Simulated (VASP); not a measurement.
# SrTiO3 (Ibam) in VASP: single point with PBEsol

Aim: the single point of SrTiO3 with PBEsol.

Program: VASP 6.6.1. These are calculated values, not measurements. Logs are shortened: lines on timing, memory, paths and dates and some standing lists are left out, and cuts for length are marked.

### Step 1. The cell of the first run

The structure is orthorhombic, space group Ibam (No. 72). Conventional cell: a = 5.405 Å, b = 5.487 Å, c = 7.809 Å, α = 90.00°, β = 90.00°, γ = 90.00°. Within 3.4 Å of Sr (site symmetry 222) lie 12 O at 2.61 to 2.88 Å and 8 Ti at 3.33 to 3.37 Å. Within 2.6 Å of Ti (site symmetry 2/m) lie 6 O at 1.93 to 1.95 Å. O (site symmetry 222) has 2 Ti at 1.95 Å and 4 Sr at 2.70 to 2.74 Å and 8 O at 2.75 Å within 2.8 Å. O (site symmetry m) has 2 Ti at 1.93 to 1.94 Å and 4 Sr at 2.61 to 2.88 Å and 8 O at 2.72 to 2.76 Å within 2.9 Å.

### Step 2. Single point, PBEsol (strain -0.0150 x Voigt [0, 1, 0, 0, 0, 0])

Contents of INCAR:

```
PREC = Accurate
ENCUT = 520
EDIFF = 1E-6
ISMEAR = 0
SIGMA = 0.05
LREAL = False
LASPH = True
NELM = 60
ALGO = Normal
ISIF = 2
LWAVE = False
LCHARG = True
GGA = PS
LELF = True
LVHAR = True
NBANDS = 51
```

Contents of KPOINTS:

```
regular mesh
0
Gamma
  8 8 8
```

Contents of POSCAR:

```
SrTiO3
1.0
   -2.7435446834      2.7023915131      3.9043133139
    2.7435446834     -2.7023915131      3.9043133139
    2.7435446834      2.7023915131     -3.9043133139
Sr Ti O
2 2 6
Direct
    0.7500000000      0.2500000000      0.5000000000
    0.2500000000      0.7500000000      0.5000000000
    0.0000000000      0.0000000000      0.0000000000
    0.5000000000      0.5000000000      0.0000000000
    0.2500000000      0.2500000000      0.0000000000
    0.7500000000      0.7500000000      0.0000000000
    0.7253545255      0.2253545255      0.9507090510
    0.2253545255      0.2746454745      0.5000000000
    0.2746454745      0.7746454745      0.0492909490
    0.7746454745      0.7253545255      0.5000000000
```

Potentials or basis: VASP PAW PBE potentials, release 64 (Sr_sv, Ti_sv, O).

Launch:

```bash
> cat potpaw_PBE.64/Sr_sv/POTCAR potpaw_PBE.64/Ti_sv/POTCAR potpaw_PBE.64/O/POTCAR > POTCAR
> mpirun -np 1 vasp_std > vasp.out
```

OUTCAR:

```text
PREC = Accurate
   ENCUT = 520
   EDIFF = 1E-6
   ISMEAR = 0
   LREAL = False
   LASPH = True
   NELM = 60
   ISIF = 2
   GGA = PS

 ion  position               nearest neighbor table
   1  0.750  0.250  0.500-   7 2.61   8 2.61  10 2.61   9 2.61   5 2.70   5 2.70   6 2.74   6 2.74
                             8 2.88  10 2.88   9 2.88   7 2.88   3 3.33   4 3.33   3 3.33   4 3.33
   2  0.250  0.750  0.500-   9 2.61   8 2.61  10 2.61   7 2.61   6 2.70   6 2.70   5 2.74   5 2.74
                            10 2.88   8 2.88   7 2.88   9 2.88   3 3.33   4 3.33   4 3.33   3 3.33
   3  0.000  0.000  0.000-   7 1.93   9 1.93   8 1.94  10 1.94   5 1.95   6 1.95   1 3.33   2 3.33
                             2 3.33   1 3.33   1 3.37   2 3.37   1 3.37   2 3.37
   4  0.500  0.500  0.000-  10 1.93   8 1.93   7 1.94   9 1.94   5 1.95   6 1.95   2 3.33   1 3.33
                             1 3.33   2 3.33   1 3.37   2 3.37   2 3.37   1 3.37
   5  0.250  0.250  0.000-   3 1.95   4 1.95   1 2.70   1 2.70   2 2.74   2 2.74
   6  0.750  0.750  0.000-   3 1.95   4 1.95   2 2.70   2 2.70   1 2.74   1 2.74
   7  0.725  0.225  0.951-   3 1.93   4 1.94   1 2.61   2 2.61   2 2.88   1 2.88
   8  0.225  0.275  0.500-   4 1.93   3 1.94   1 2.61   2 2.61   1 2.88   2 2.88
   9  0.275  0.775  0.049-   3 1.93   4 1.94   2 2.61   1 2.61   1 2.88   2 2.88
  10  0.775  0.725  0.500-   4 1.93   3 1.94   1 2.61   2 2.61   1 2.88   2 2.88

  LATTYP: Found a body centered orthorhombic cell.
 ALAT       =     5.4047830262
 B/A-ratio  =     1.0152284264
 C/A-ratio  =     1.4447622763

  Lattice vectors:

 A1 = (   2.7435446834,   2.7023915131,   3.9043133139)
 A2 = (  -2.7435446834,  -2.7023915131,   3.9043133139)
 A3 = (   2.7435446834,  -2.7023915131,  -3.9043133139)

Analysis of symmetry for initial positions (statically):
=====================================================================
 Subroutine PRICEL returns:
 Original cell was already a primitive cell.

 Routine SETGRP: Setting up the symmetry group for a
 body centered orthorhombic supercell.

 Subroutine GETGRP returns: Found  8 space group operations
 (whereof  4 operations were pure point group operations)
 out of a pool of  8 trial point group operations.

The static configuration has the point symmetry C_2h.
 The point group associated with its full space group is D_2h.

Analysis of symmetry for dynamics (positions and initial velocities):
=====================================================================
 Subroutine PRICEL returns:
 Original cell was already a primitive cell.

 Routine SETGRP: Setting up the symmetry group for a
 body centered orthorhombic supercell.

 Subroutine GETGRP returns: Found  8 space group operations
 (whereof  4 operations were pure point group operations)
 out of a pool of  8 trial point group operations.
[... 133 lines left out ...]
   ISMEAR =     0;   SIGMA  =   0.05  broadening in eV -4-tet -1-fermi 0-gaus
   EFERMI_NEDOS =   21; number of points for ismear=-14 and -15
   IALGO  =     38    algorithm
   IMIX   =      4    mixing-type and parameters
     AMIX     =   0.40;   BMIX     =  1.00
     AMIX_MAG =   1.60;   BMIX_MAG =  1.00
  volume/ion in A,a.u.               =      11.58        78.14
  Fermi-wavevector in a.u.,A,eV,Ry     =   1.447271  2.734945 28.498670  2.094593
  Thomas-Fermi vector in A             =   2.565245
   LORBIT       =      0    0 simple, 1 ext, 2 COOP (PROOUT), +10 PAW based schemes
   GGA     = PS    functional components
   LHFCALC =     F    Hartree Fock is set to
   AEXX    =    0.0000 exact exchange contribution
   IVDW    =     0    specifies the selected vdW correction
   LEPSILON=     F    determine dielectric tensor
   LRPA    =     F    only Hartree local field effects (RPA)
 non-spin polarized calculation
 Gauss-broadening in eV      SIGMA  =   0.05
  energy-cutoff  :      520.00
  volume of cell :      115.79
 maximum number of plane-waves:      3142
 NGX is ok and might be reduce to    42

 number of electron      79.9999984 magnetization

 Free energy of the ion-electron system (eV)
  ---------------------------------------------------
  ext. energy  EPLUGINS =         0.00000000
  ---------------------------------------------------
  free energy    TOTEN  =       -84.00323338 eV

  energy without entropy =      -84.00323338  energy(sigma->0) =      -84.00323338

 E-fermi :   4.4565     XC(G=0): -11.6915

 val. band max:        4.1293918722   @ k =  -0.1250   0.1250   0.0000
 cond. band min:       6.0766772399   @ k =   0.0000   0.0000   0.0000
 fundamental gap:      1.9472853677
 Fermi energy:         4.4564740047

 k-point     1 :       0.0000    0.0000    0.0000
  band No.  band energies     occupation
      1     -51.8957      2.00000
      2     -51.8901      2.00000
      3     -28.3544      2.00000
      4     -28.3465      2.00000
      5     -28.3362      2.00000
      6     -28.2772      2.00000
[... 1285 lines left out ...]
     50      11.5928      0.00000
     51      11.7096      0.00000

 [... further k-points ...]

------------------------ aborting loop because EDIFF is reached ----------------------------------------

  FORCE on cell =-STRESS in cart. coord.  units (eV):
  Direction    XX          YY          ZZ          XY          YZ          ZX
  --------------------------------------------------------------------------------------
  -------------------------------------------------------------------------------------
  Total        1.8169026      4.3855816      1.7322950      0.0000000      0.0000000      0.0000000
  in kB       25.1406942     60.6838077     23.9699685      0.0000000      0.0000000      0.0000000
  external PRESSURE =      36.5981568 kB  Pullay stress =       0.0000000 kB

 VOLUME and BASIS-vectors are now :
 -----------------------------------------------------------------------------
  energy-cutoff  :      520.00
  volume of cell :      115.79
      direct lattice vectors                 reciprocal lattice vectors
    -2.743544683  2.702391513  3.904313314     0.000000000  0.185021303  0.128063493
     2.743544683 -2.702391513  3.904313314     0.182245984  0.000000000  0.128063493
     2.743544683  2.702391513 -3.904313314     0.182245984  0.185021303  0.000000000

 POSITION                                       TOTAL-FORCE (eV/Angst)
 -----------------------------------------------------------------------------------
     -0.00000      2.70239      1.95216         0.000000      0.000000      0.000000
      2.74354      0.00000      1.95216         0.000000      0.000000     -0.000000
      0.00000      0.00000      0.00000         0.000000      0.000000     -0.000000
      0.00000      0.00000      3.90431         0.000000      0.000000     -0.000000
      0.00000      0.00000      1.95216         0.000000      0.000000     -0.000000
      0.00000      0.00000      5.85647         0.000000      0.000000      0.000000
      1.23654      3.92038      0.00000        -0.004234     -0.027301      0.000000
      1.50700      1.21799      0.00000         0.004234     -0.027301      0.000000
      1.50700     -1.21799      3.90431         0.004234      0.027301     -0.000000
      1.23654      1.48440      3.90431        -0.004234      0.027301     -0.000000
 -----------------------------------------------------------------------------------
    total drift:                               -0.000000      0.000000      0.000000

  FREE ENERGIE OF THE ION-ELECTRON SYSTEM (eV)
  ---------------------------------------------------
  free  energy   TOTEN  =       -84.0032333772 eV

  energy  without entropy=      -84.0032333772  energy(sigma->0) =      -84.00323338
```

OSZICAR:

```text
N       E                     dE             d eps       ncg     rms          rms(c)
DAV:   1     0.991235973634E+03    0.99124E+03   -0.40092E+04  9690   0.173E+03
DAV:   2     0.499979697460E+02   -0.94124E+03   -0.88343E+03 10479   0.502E+02
DAV:   3    -0.954056447945E+02   -0.14540E+03   -0.14210E+03 12666   0.186E+02
DAV:   4    -0.102883736383E+03   -0.74781E+01   -0.74588E+01 14412   0.418E+01
DAV:   5    -0.103207302572E+03   -0.32357E+00   -0.32322E+00 13892   0.711E+00    0.400E+01
DAV:   6    -0.836415278238E+02    0.19566E+02   -0.98715E+01 14193   0.711E+01    0.242E+01
DAV:   7    -0.841470248208E+02   -0.50550E+00   -0.16572E+01 13138   0.226E+01    0.170E+01
DAV:   8    -0.842303324687E+02   -0.83308E-01   -0.34173E+00 13014   0.157E+01    0.497E+00
DAV:   9    -0.840106833168E+02    0.21965E+00   -0.86107E-01 13174   0.838E+00    0.139E+00
DAV:  10    -0.840371575257E+02   -0.26474E-01   -0.38945E-01 11963   0.298E+00    0.159E+00
DAV:  11    -0.840027867084E+02    0.34371E-01   -0.11722E-01 12948   0.242E+00    0.240E-01
DAV:  12    -0.840032886145E+02   -0.50191E-03   -0.12042E-02 12266   0.545E-01    0.126E-01
DAV:  13    -0.840031977412E+02    0.90873E-04   -0.75916E-04 15176   0.192E-01    0.597E-02
DAV:  14    -0.840032501304E+02   -0.52389E-04   -0.18601E-04 12795   0.782E-02    0.437E-02
DAV:  15    -0.840032329930E+02    0.17137E-04   -0.91567E-05 15377   0.520E-02    0.115E-02
DAV:  16    -0.840032334284E+02   -0.43542E-06   -0.13571E-05 11783   0.164E-02    0.407E-03
DAV:  17    -0.840032333772E+02    0.51210E-07   -0.66620E-07  5779   0.530E-03
   1 F= -.84003233E+02 E0= -.84003233E+02  d E =-.654938E-22
```

Run time: 18 min. Hardware: 1 thread of Intel Xeon 8481C, shared host; peak memory 0.58 GiB.

What came out:

```yaml
Free_energy: -84.0032 eV
Pressure: 3.7 GPa
Largest_force: 0.028 eV/Å
Band_gap_on_the_k_mesh: 1.95 eV
```

Forces in eV/Å, atoms in the order of the input:
```
Sr   0.000  0.000  0.000
Sr   0.000  0.000  0.000
Ti   0.000  0.000  0.000
Ti   0.000  0.000  0.000
O    0.000  0.000  0.000
O    0.000  0.000  0.000
O   -0.004 -0.027  0.000
O    0.004 -0.027  0.000
O    0.004  0.027  0.000
O   -0.004  0.027  0.000
```

Stress tensor (GPa, compression positive):
```
2.51 0.00 0.00
0.00 6.07 0.00
0.00 0.00 2.40
```

Levels at points of the mesh, in eV from the valence-band top:
| k point | band 37 | band 38 | band 39 | band 40 | band 41 | band 42 | band 43 | band 44 |
| --- | --- | --- | --- | --- | --- | --- | --- | --- |
| (0.00, 0.00, 0.00) | -0.21 | -0.13 | -0.01 | 0.00 | 1.95 | 1.99 | 2.00 | 4.31 |
| (0.50, 0.00, 0.00) | -0.78 | -0.78 | -0.60 | -0.60 | 3.49 | 3.49 | 3.53 | 3.53 |
| (0.00, 0.50, 0.00) | -0.74 | -0.74 | -0.57 | -0.57 | 3.50 | 3.50 | 3.54 | 3.54 |
| (0.50, 0.50, 0.00) | -1.42 | -0.66 | -0.66 | -0.05 | 2.12 | 3.91 | 3.91 | 3.94 |
| (0.50, 0.50, 0.50) | -1.44 | -0.66 | -0.52 | -0.05 | 2.16 | 3.82 | 3.83 | 4.06 |

Caveat: the cell differs from its parent crystal (strain -0.0150 x Voigt [0, 1, 0, 0, 0, 0]); the cell stands under pressure; the PAW data sets were made with another functional, which shifts forces and pressure a little.
